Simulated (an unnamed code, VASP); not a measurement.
**CdSiP2 in VASP and in the unnamed code**

The input INCAR:

```
PREC = Accurate ; ENCUT = 500
EDIFF = 1E-6 ; ISMEAR = 0
SIGMA = 0.01 ; LREAL = False
LASPH = True ; NELM = 200
ALGO = Normal ; ISIF = 2
LWAVE = False ; LCHARG = False
MAGMOM = 0 0 0 0 0 0 0 0 0 0 0 0 0 0 0 0 0 0 0 0 0 0 0 0 ; LORBIT = 11
LSORBIT = True ; GGA_COMPAT = False
LORBMOM = True ; GGA = PE
NBANDS = 70 ; KPAR = 4
```

File KPOINTS:

```
Automatic mesh
0
Gamma
  6 6 6
```

File POSCAR:

```
CdSiP2
1.0
   -2.8468551603      2.8468551603      5.2420618463
    2.8468551603     -2.8468551603      5.2420618463
    2.8468551603      2.8468551603     -5.2420618463
Cd Si P
2 2 4
Direct
    0.7500000000      0.2500000000      0.5000000000
    0.0000000000      0.0000000000      0.0000000000
    0.5000000000      0.5000000000      0.0000000000
    0.2500000000      0.7500000000      0.5000000000
    0.8750000000      0.8288409898      0.4538409898
    0.1711590102      0.6250000000      0.0461590102
    0.3750000000      0.4211590102      0.5461590102
    0.5788409898      0.1250000000      0.9538409898
```

Input for the unnamed code:

```yaml
crystal:
  lattice:
    - [-2.8468551603, 2.8468551603, 5.2420618463]
    - [2.8468551603, -2.8468551603, 5.2420618463]
    - [2.8468551603, 2.8468551603, -5.2420618463]
  atoms:
    - { symbol: Cd, position: [0.75, 0.25, 0.5] }
    - { symbol: Cd, position: [0.0, 0.0, 0.0] }
    - { symbol: Si, position: [0.5, 0.5, 0.0] }
    - { symbol: Si, position: [0.25, 0.75, 0.5] }
    - { symbol: P, position: [0.875, 0.8288409898, 0.4538409898] }
    - { symbol: P, position: [0.1711590102, 0.625, 0.0461590102] }
    - { symbol: P, position: [0.375, 0.4211590102, 0.5461590102] }
    - { symbol: P, position: [0.5788409898, 0.125, 0.9538409898] }
kpoints:
  mp_grid: { grid: [6, 6, 6] }
  band_path:
    path:
      - [0.0, 0.0, 0.0]
      - [0.0, 0.0, 0.5]
      - [0.25, 0.25, 0.25]
      - [0.0, 0.5, 0.0]
      - [0.5, 0.5, -0.5]
      - [0.3237337754, 0.6762662246, -0.3237337754]
      - [-0.3237337754, 0.3237337754, 0.3237337754]
      - [-0.1474675508, 0.1474675508, 0.5]
      - [0.5, 0.5, -0.1474675508]
    npoints: 1
hamiltonian:
  xc: pbe
scf:
  occupations: { method: fixed }
  n_extra_bands: 12
magnetization:
  noncollinear: true
  spin_orbit: true
output:
  forces: true
  stress: true
  eigenvalues: true
```

Alike in both runs: task single point; functional PBE; k mesh 6 × 6 × 6; non-collinear spin, spin-orbit coupling.

|  | VASP | unnamed code |
| --- | --- | --- |
| version | VASP 6.6.1 | unnamed code |
| potentials or method | VASP PAW PBE potentials, release 64 (Cd, Si, P) | plane waves, PAW |
| plane-wave cutoff (eV) | 500 | 420 |
| occupations | gaussian, width 0.01 eV | fixed |
| valence electrons in the cell | 52 | 68 |

The unnamed code gave:

- pressure (GPa): 1.5
- traceless stress, the component that is largest in VASP (GPa): 0.06
- rms of the force components (eV/Å): 0.030

Q: Estimate VASP's values.

A: Pressure (GPa): 1.6; traceless stress, the component that is largest in VASP (GPa): 0.04; rms of the force components (eV/Å): 0.011.

Atom by atom the forces differ by 0.019 eV/Å (rms over components). VASP's potentials hold 52 valence electrons a cell and the unnamed code's 68, so a difference there can come from the potentials and not from the codes.

Run times:

|  | VASP | unnamed code |
| --- | --- | --- |
| wall time | not given | 7.4 s |
| run on | 4 cores (one MPI rank each) | 2 threads |
| processor | AMD EPYC 7R13 (Zen 3) | AMD EPYC 7R13 (Zen 3) |
| GPUs | none | 1 NVIDIA H100 GPU |
| launch command | `mpirun -np 4 vasp_ncl > vasp.out` | not recorded |

Each time is that of a single run on a shared host, so it is rough. A run may also have computed things that aren't shown. The unnamed code was a development build. These times show the scale of the cost.
